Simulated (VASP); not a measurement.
# BeCd2Te3 (P-4m2) in VASP: single point with PBE

Aim: the single point of BeCd2Te3 with PBE.

Everything below comes from runs of VASP 6.6.1. Logs are shortened: lines on timing, memory, paths and dates and some standing lists are left out, and cuts for length are marked.

## (1) The cell of the first run

The structure is tetragonal, space group P-4m2 (No. 115). Conventional cell: a = 4.973 Å, b = 4.973 Å, c = 6.988 Å, α = 90.00°, β = 90.00°, γ = 90.00°. Be (site symmetry -4m2) has 4 Cd at 2.96 Å and 6 Te at 3.49 to 3.52 Å within 3.9 Å. Within 3.9 Å of Cd (site symmetry 2mm) lie 2 Be at 2.96 Å and 6 Te at 2.96 to 3.13 Å. Te (site symmetry -4m2) has 4 Cd at 3.13 Å and 6 Te at 3.49 to 3.52 Å within 4.1 Å. Within 4.1 Å of Te (site symmetry -4m2) lie 4 Cd at 3.13 Å and 2 Be at 3.49 Å and 4 Te at 3.52 Å. Te (site symmetry -4m2) has 4 Cd at 2.96 Å and 2 Te at 3.49 Å and 4 Be at 3.52 Å within 3.9 Å.

The cell was generated, and may not be a known phase.

## (2) Single point, PBE

File INCAR:

```
SYSTEM = BeCd2Te3
ALGO = Normal
EDIFF = 1E-6
ENCUT = 600
GGA = PE
GGA_COMPAT = .FALSE.
ISIF = 2
ISMEAR = 0
LASPH = .TRUE.
LCHARG = .FALSE.
LREAL = .FALSE.
LWAVE = .FALSE.
NBANDS = 31
NELM = 120
PREC = Accurate
SIGMA = 0.2
```

File KPOINTS:

```
k-points
0
G
  3 3 3
  0 0 0
```

File POSCAR:

```
BeCd2Te3
1.0
    4.9725903715      0.0000000000      0.0000000000
    0.0000000000      4.9725903715      0.0000000000
    0.0000000000      0.0000000000      6.9879497597
Be Cd Te
1 2 3
Direct
    0.0000000000      0.0000000000      0.5000000000
    0.0000000000      0.5000000000      0.2710326394
    0.5000000000      0.0000000000      0.7289673606
    0.5000000000      0.5000000000      0.0000000000
    0.0000000000      0.0000000000      0.0000000000
    0.5000000000      0.5000000000      0.5000000000
```

Potentials or basis: VASP PAW PBE potentials, release 64 (Be, Cd, Te).

Run with:

```
$ cat potpaw_PBE.64/Be/POTCAR potpaw_PBE.64/Cd/POTCAR potpaw_PBE.64/Te/POTCAR > POTCAR
$ mpirun -np 1 vasp_std > vasp.out
```

OUTCAR:

```text
SYSTEM = BeCd2Te3
   EDIFF = 1E-6
   ENCUT = 600
   GGA = PE
   ISIF = 2
   ISMEAR = 0
   LASPH = .TRUE.
   LREAL = .FALSE.
   NELM = 120
   PREC = Accurate

 ion  position               nearest neighbor table
   1  0.000  0.000  0.500-   2 2.96   3 2.96   2 2.96   3 2.96
   2  0.000  0.500  0.271-   1 2.96   6 2.96   1 2.96   6 2.96   5 3.13   5 3.13   4 3.13   4 3.13

   3  0.500  0.000  0.729-   1 2.96   6 2.96   6 2.96   1 2.96   4 3.13   5 3.13   4 3.13   5 3.13

   4  0.500  0.500  0.000-   2 3.13   3 3.13   3 3.13   2 3.13   6 3.49   6 3.49   5 3.52   5 3.52
                             5 3.52   5 3.52
   5  0.000  0.000  0.000-   2 3.13   3 3.13   2 3.13   3 3.13   4 3.52   4 3.52   4 3.52   4 3.52

   6  0.500  0.500  0.500-   2 2.96   3 2.96   3 2.96   2 2.96   4 3.49   4 3.49

  LATTYP: Found a simple tetragonal cell.
 ALAT       =     4.9725903715
 C/A-ratio  =     1.4052936674

  Lattice vectors:

 A1 = (   4.9725903715,   0.0000000000,   0.0000000000)
 A2 = (   0.0000000000,   4.9725903715,   0.0000000000)
 A3 = (   0.0000000000,   0.0000000000,   6.9879497597)

Analysis of symmetry for initial positions (statically):
=====================================================================
 Subroutine PRICEL returns:
 Original cell was already a primitive cell.

 Routine SETGRP: Setting up the symmetry group for a
 simple tetragonal supercell.

 Subroutine GETGRP returns: Found  8 space group operations
 (whereof  8 operations were pure point group operations)
 out of a pool of 16 trial point group operations.

The static configuration has the point symmetry D_2d.

Analysis of symmetry for dynamics (positions and initial velocities):
=====================================================================
 Subroutine PRICEL returns:
 Original cell was already a primitive cell.

 Routine SETGRP: Setting up the symmetry group for a
 simple tetragonal supercell.

 Subroutine GETGRP returns: Found  8 space group operations
 (whereof  8 operations were pure point group operations)
 out of a pool of 16 trial point group operations.

The dynamic configuration has the point symmetry D_2d.

 Subroutine INISYM returns: Found  8 space group operations
 (whereof  8 operations are pure point group operations),
 and found     1 'primitive' translations

----------------------------------------------------------------------------------------

                                     Primitive cell

  volume of cell :     172.7886

  direct lattice vectors                    reciprocal lattice vectors
     4.972590371  0.000000000  0.000000000     0.201102429  0.000000000  0.000000000
     0.000000000  4.972590371  0.000000000     0.000000000  0.201102429  0.000000000
     0.000000000  0.000000000  6.987949760     0.000000000  0.000000000  0.143103490

  length of vectors
     4.972590371  4.972590371  6.987949760     0.201102429  0.201102429  0.143103490

  position of ions in fractional coordinates (direct lattice)
     0.000000000  0.000000000  0.500000000
     0.000000000  0.500000000  0.271032639
     0.500000000  0.000000000  0.728967361
     0.500000000  0.500000000  0.000000000
     0.000000000  0.000000000  0.000000000
     0.500000000  0.500000000  0.500000000

  ion indices of the primitive-cell ions
   primitive index   ion index
                 1           1
                 2           2
                 3           3
                 4           4
                 5           5
                 6           6

----------------------------------------------------------------------------------------

 KPOINTS: k-points

Automatic generation of k-mesh.
 Grid dimensions read from file:
 generate k-points for:    3    3    3

 Generating k-lattice:

  Cartesian coordinates                     Fractional coordinates (reciprocal lattice)
     0.067034143  0.000000000  0.000000000     0.333333333  0.000000000  0.000000000
     0.000000000  0.067034143  0.000000000     0.000000000  0.333333333  0.000000000
     0.000000000  0.000000000  0.047701163     0.000000000  0.000000000  0.333333333

  Length of vectors
     0.067034143  0.067034143  0.047701163

  Shift w.r.t. Gamma in fractional coordinates (k-lattice)
     0.000000000  0.000000000  0.000000000

 Subroutine IBZKPT returns following result:
 ===========================================

 Found      6 irreducible k-points:

 Following reciprocal coordinates:
            Coordinates               Weight
  0.000000  0.000000  0.000000      1.000000
  0.333333  0.000000  0.000000      4.000000
  0.333333  0.333333  0.000000      4.000000
  0.000000  0.000000  0.333333      2.000000
  0.333333  0.000000  0.333333      8.000000
  0.333333  0.333333  0.333333      8.000000
   k-points           NKPTS =      6   k-points in BZ     NKDIM =      6   number of bands    NBANDS=     31
   number of dos      NEDOS =    301   number of ions     NIONS =      6
   total plane-waves  NPLWV =  89600
   dimension x,y,z NGX =    40 NGY =   40 NGZ =   56
   dimension x,y,z NGXF=    80 NGYF=   80 NGZF=  112
   ions per type =               1   2   3
   NGX,Y,Z   is equivalent  to a cutoff of  13.37, 13.37, 13.32 a.u.
   NGXF,Y,Z  is equivalent  to a cutoff of  26.75, 26.75, 26.65 a.u.
 SYSTEM =  BeCd2Te3
   PREC   = accura    normal or accurate (medium, high low for compatibility)
   ISTART =      0    job   : 0-new  1-cont  2-samecut
   ICHARG =      2    charge: 1-file 2-atom 10-const
   ISPIN  =      1    spin polarized calculation?
   LNONCOLLINEAR =      F non collinear calculations
   LSORBIT =      F    spin-orbit coupling
   LASPH  =      T    aspherical Exc in radial PAW
   ENCUT  =  600.0 eV  44.10 Ry    6.64 a.u.   9.93  9.93 13.96*2*pi/ulx,y,z
   NELM   =    120;   NELMIN=  2; NELMDL= -5     # of ELM steps
   EDIFF  = 0.1E-05   stopping-criterion for ELM
   LREAL  =      F    real-space projection
   EDIFFG = 0.1E-04   stopping-criterion for IOM
   NSW    =      0    number of steps for IOM
   IBRION =     -1    ionic relax: 0-MD 1-quasi-New 2-CG
   NFREE  =      0    steps in history (QN), initial steepest desc. (CG)
   ISIF   =      2    stress and relaxation
   ISYM   =      2    0-nonsym 1-usesym 2-fastsym
   POTIM  = 0.5000    time-step for ionic-motion
   TEBEG  =    0.0;   TEEND  =   0.0 temperature during run
   PSTRESS=    0.0 pullay stress
   NELECT =      44.0000    total number of electrons
   NUPDOWN=      -1.0000    fix difference up-down
   EMIN   =  10.00;   EMAX   =-10.00  energy-range for DOS
   EFERMI =   0.00;   METHOD = LEGACY
   ISMEAR =     0;   SIGMA  =   0.20  broadening in eV -4-tet -1-fermi 0-gaus
   EFERMI_NEDOS =   21; number of points for ismear=-14 and -15
   IALGO  =     38    algorithm
   IMIX   =      4    mixing-type and parameters
     AMIX     =   0.40;   BMIX     =  1.00
     AMIX_MAG =   1.60;   BMIX_MAG =  1.00
  volume/ion in A,a.u.               =      28.80       194.34
  Fermi-wavevector in a.u.,A,eV,Ry     =   1.037657  1.960888 14.649842  1.076733
  Thomas-Fermi vector in A             =   2.172105
   LORBIT       =      0    0 simple, 1 ext, 2 COOP (PROOUT), +10 PAW based schemes
   GGA     = PE    functional components
   LHFCALC =     F    Hartree Fock is set to
   AEXX    =    0.0000 exact exchange contribution
   IVDW    =     0    specifies the selected vdW correction
   LEPSILON=     F    determine dielectric tensor
   LRPA    =     F    only Hartree local field effects (RPA)
 non-spin polarized calculation
 Gauss-broadening in eV      SIGMA  =   0.20
  energy-cutoff  :      600.00
  volume of cell :      172.79
 maximum number of plane-waves:      5781
 NGX is ok and might be reduce to    40

 number of electron      44.0000007 magnetization

 Free energy of the ion-electron system (eV)
  ---------------------------------------------------
  ext. energy  EPLUGINS =         0.00000000
  ---------------------------------------------------
  free energy    TOTEN  =       -12.56925876 eV

  energy without entropy =      -12.54818641  energy(sigma->0) =      -12.55872259

 E-fermi :   4.2258     XC(G=0):  -9.1748

 val. band max:        4.2100478216   @ k =   0.0000   0.0000   0.0000
 cond. band min:       4.4388820569   @ k =   0.0000   0.0000   0.0000
 fundamental gap:      0.2288342353
 Fermi energy:         4.2257766588

 k-point     1 :       0.0000    0.0000    0.0000
  band No.  band energies     occupation
      1      -8.2812      2.00000
      2      -7.2277      2.00000
      3      -5.7822      2.00000
      4      -4.8372      2.00000
      5      -4.8195      2.00000
      6      -4.8195      2.00000
[... 23 lines left out ...]
     30       7.6449      0.00000
     31       8.0087      0.00000

 k-point     2 :       0.3333    0.0000    0.0000
  band No.  band energies     occupation
      1      -7.9386      2.00000
      2      -7.1471      2.00000
      3      -6.3753      2.00000
      4      -4.7940      2.00000
      5      -4.7741      2.00000
      6      -4.6916      2.00000
[... 23 lines left out ...]
     30       8.9092      0.00000
     31       9.4064      0.00000

 k-point     3 :       0.3333    0.3333    0.0000
  band No.  band energies     occupation
      1      -7.6984      2.00000
      2      -7.0382      2.00000
      3      -6.5800      2.00000
      4      -4.7430      2.00000
      5      -4.7225      2.00000
      6      -4.6771      2.00000
[... 23 lines left out ...]
     30       9.0603      0.00000
     31      10.5709      0.00000

 k-point     4 :       0.0000    0.0000    0.3333
  band No.  band energies     occupation
      1      -8.0808      2.00000
      2      -7.4804      2.00000
      3      -5.9799      2.00000
      4      -4.8007      2.00000
      5      -4.8007      2.00000
      6      -4.6877      2.00000
[... 23 lines left out ...]
     30       8.3714      0.00000
     31       8.3714      0.00000

 k-point     5 :       0.3333    0.0000    0.3333
  band No.  band energies     occupation
      1      -7.7473      2.00000
      2      -7.3160      2.00000
      3      -6.5021      2.00000
      4      -4.7970      2.00000
      5      -4.7798      2.00000
      6      -4.7062      2.00000
[... 23 lines left out ...]
     30       8.8276      0.00000
     31       9.8028      0.00000

 k-point     6 :       0.3333    0.3333    0.3333
  band No.  band energies     occupation
      1      -7.5415      2.00000
      2      -7.1403      2.00000
      3      -6.6845      2.00000
      4      -4.7464      2.00000
      5      -4.7252      2.00000
      6      -4.6998      2.00000
[... 23 lines left out ...]
     30       9.3219      0.00000
     31       9.7376      0.00000

------------------------ aborting loop because EDIFF is reached ----------------------------------------

  FORCE on cell =-STRESS in cart. coord.  units (eV):
  Direction    XX          YY          ZZ          XY          YZ          ZX
  --------------------------------------------------------------------------------------
  -------------------------------------------------------------------------------------
  Total        0.0659665      0.0659665     -0.0660088      0.0000000      0.0000000     -0.0000000
  in kB        0.6116726      0.6116726     -0.6120649      0.0000000      0.0000000     -0.0000000
  external PRESSURE =       0.2037601 kB  Pullay stress =       0.0000000 kB

 VOLUME and BASIS-vectors are now :
 -----------------------------------------------------------------------------
  energy-cutoff  :      600.00
  volume of cell :      172.79
      direct lattice vectors                 reciprocal lattice vectors
     4.972590371  0.000000000  0.000000000     0.201102429  0.000000000  0.000000000
     0.000000000  4.972590371  0.000000000     0.000000000  0.201102429  0.000000000
     0.000000000  0.000000000  6.987949760     0.000000000  0.000000000  0.143103490

 POSITION                                       TOTAL-FORCE (eV/Angst)
 -----------------------------------------------------------------------------------
      0.00000      0.00000      3.49397        -0.000000     -0.000000      0.000000
      0.00000      2.48630      1.89396        -0.000000     -0.000000      0.011235
      2.48630      0.00000      5.09399         0.000000     -0.000000     -0.011235
      2.48630      2.48630      0.00000        -0.000000     -0.000000      0.000000
      0.00000      0.00000      0.00000        -0.000000     -0.000000      0.000000
      2.48630      2.48630      3.49397        -0.000000      0.000000      0.000000
 -----------------------------------------------------------------------------------
    total drift:                               -0.000000      0.000000      0.000000

  FREE ENERGIE OF THE ION-ELECTRON SYSTEM (eV)
  ---------------------------------------------------
  free  energy   TOTEN  =       -12.5692587603 eV

  energy  without entropy=      -12.5481864101  energy(sigma->0) =      -12.55872259
```

It took 43 s on 1 thread of Intel Xeon 8481C, shared host; peak memory 0.29 GiB.

What came out:

| Item | Value |
| --- | --- |
| Free energy | -12.5693 eV |
| Pressure | 0.0 GPa |
| Largest force | 0.011 eV/Å |
| Band gap on the k mesh | zero (bands 22 and 23 overlap by 1.11 eV) |

Forces in eV/Å, atoms in the order of the input:
```
Be   0.000  0.000  0.000
Cd   0.000  0.000  0.011
Cd   0.000  0.000 -0.011
Te   0.000  0.000  0.000
Te   0.000  0.000  0.000
Te   0.000  0.000  0.000
```

Stress tensor (GPa, compression positive):
```
 0.06  0.00  0.00
 0.00  0.06  0.00
 0.00  0.00 -0.06
```

Levels at points of the mesh, in eV from the Fermi level:
```tsv
k point	band 18	band 19	band 20	band 21	band 22	band 23	band 24	band 25
(0.00, 0.00, 0.00)	-1.99	-1.99	-1.95	-0.02	0.21	0.21	0.64	1.72
```

Caveat: the k points lie up to 0.42 Å⁻¹ apart, too coarse for converged energies and pressures of a metal; spin-orbit coupling is left out, which moves the levels of the heavy elements.

The gap in the log of VASP goes by the Fermi energy; the results here count the filled bands.